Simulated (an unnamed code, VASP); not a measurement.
**Two plane-wave programs on Ni**

The input POSCAR:

```
Ni
1.0
    0.0000000000      3.5170000000      3.5170000000
    1.7585000000      0.0000000000      1.7585000000
    1.7585000000      1.7585000000      0.0000000000
Ni
2
Direct
    0.0000000000      0.0000000000      0.0000000000
    0.5000000000      0.0000000000      0.0000000000
```

INCAR.step1

```
ALGO = Normal
EDIFF = 1E-4
ENCUT = 520
GGA = PE
ISMEAR = 0
ISPIN = 2
LASPH = T
LCHARG = F
LMAXMIX = 4
LREAL = F
LWAVE = T
MAGMOM = 2 2
NBANDS = 21
NELM = 150
PREC = Accurate
SIGMA = 0.1
```

INCAR.step2

```
ALGO = Normal
EDIFF = 1E-7
ENCUT = 520
ISIF = 2
ISMEAR = 0
ISPIN = 2
ISTART = 1
LASPH = T
LCHARG = F
LMAXMIX = 4
LMIXTAU = T
LORBIT = 11
LREAL = F
LWAVE = F
MAGMOM = 2 2
METAGGA = R2SCAN
NBANDS = 21
NELM = 150
PREC = Accurate
SIGMA = 0.1
```

KPOINTS

```
k-points
0
Gamma
  6 12 12
```

Input for the unnamed code:

```yaml
crystal:
  lattice:
    - [0.0, 3.517, 3.517]
    - [1.7585, 0.0, 1.7585]
    - [1.7585, 1.7585, 0.0]
  atoms:
    - { symbol: Ni, position: [0.0, 0.0, 0.0], spin: 2.0 }
    - { symbol: Ni, position: [0.5, 0.0, 0.0], spin: 2.0 }
magnetization:
  spin_polarized: true
hamiltonian:
  xc: r2scan
  pseudopotentials: { kind: paw }
basis:
  ecutwfc: 500
kpoints:
  mp_grid: { grid: [6, 12, 12] }
scf:
  occupations: { method: gaussian, width: 0.1 }
output:
  forces: true
  stress: true
  write_density: true
  write_potential: true
  elf: true
  volumetric_format: npy
```

Alike in both runs: task single point; functional r2SCAN; k mesh 6 × 12 × 12; occupations gaussian, width 0.1 eV; collinear spin.

|  | VASP | unnamed code |
| --- | --- | --- |
| version | VASP 6.6.1 | unnamed code |
| potentials or method | VASP PAW PBE potentials, release 64 (Ni) | PAW, plane waves, scalar-relativistic |
| plane-wave cutoff (eV) | 520 | 500 |
| valence electrons in the cell | 20 | 36 |

VASP gave:

| Property | Result |
| --- | --- |
| pressure (GPa) | -6.5 |
| net moment per atom (μB) | 0.73 |
| size of the moment on the site where the two differ most (μB) | 0.75 |

Problem. Estimate the unnamed code's values.

Solution. Pressure (GPa): -6.8; net moment per atom (μB): 0.74; size of the moment on the site where the two differ most (μB): 0.81.

VASP's potentials were made for PBE, not for r2SCAN. Site moments also hang on the region over which each program counts them. VASP's potentials hold 20 valence electrons a cell and the unnamed code's 36, so a difference there can come from the potentials and not from the codes. The unnamed code's warnings: stability check not made.

Run times:

- unnamed code: 15 s of wall time on 2 threads of an Intel Xeon Platinum 8259CL (Skylake/Cascade Lake), started by `dft run input.yaml --threads 2 --pin off --max-ram 5120MiB --backend cpu --events-out ev --progress --plain --runs-dir out`.

Each time is that of a single run on a shared host, so it is rough. A run may also have computed things that aren't shown. The unnamed code was a development build.
